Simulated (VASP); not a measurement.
# AlP: single point with PBE

AlP:

```
P Al
1.0
     0.00000    2.70721    2.70721
     2.70721    0.00000    2.70721
     2.70721    2.70721    0.00000
P Al
1 1
Direct
  0.75000 0.75000 0.75000
  0.00000 0.00000 0.00000
```

This cell differs from its parent crystal: volume scaled by 0.98.

```
Program                : VASP 6.6.1
Task                   : single point
Functional             : PBE
Potentials or basis    : VASP PAW PBE potentials, release 64 (P, Al)
Cutoff                 : 500 eV
k mesh                 : 8 × 8 × 8
Occupations            : fermi-dirac, width 0.05 eV
Spin                   : no spin polarisation
Dipole correction      : no
Further INCAR settings : ALGO = Normal; EDIFF = 1e-06; NBANDS = 11
```

The pressure is 4.6 GPa and the band gap on the k mesh is 1.53 eV, indirect (least direct gap 3.52 eV).

Levels at points of the mesh, in eV from the valence-band top:
| k point | band 1 | band 2 | band 3 | band 4 | band 5 | band 6 | band 7 | band 8 |
| --- | --- | --- | --- | --- | --- | --- | --- | --- |
| (0.00, 0.00, 0.00) | -11.65 | 0.00 | 0.00 | 0.00 | 3.52 | 4.60 | 4.60 | 4.60 |
| (0.50, 0.00, 0.00) | -9.91 | -5.64 | -0.78 | -0.78 | 2.91 | 4.83 | 4.83 | 8.34 |
| (0.50, 0.50, 0.00) | -9.22 | -5.39 | -2.15 | -2.15 | 1.53 | 2.46 | 11.29 | 11.29 |

Wall time 17 s on 1 thread of Intel Xeon 8259CL, with other jobs on the host, peak memory 0.15 GiB.

 A k mesh can miss the band edges.
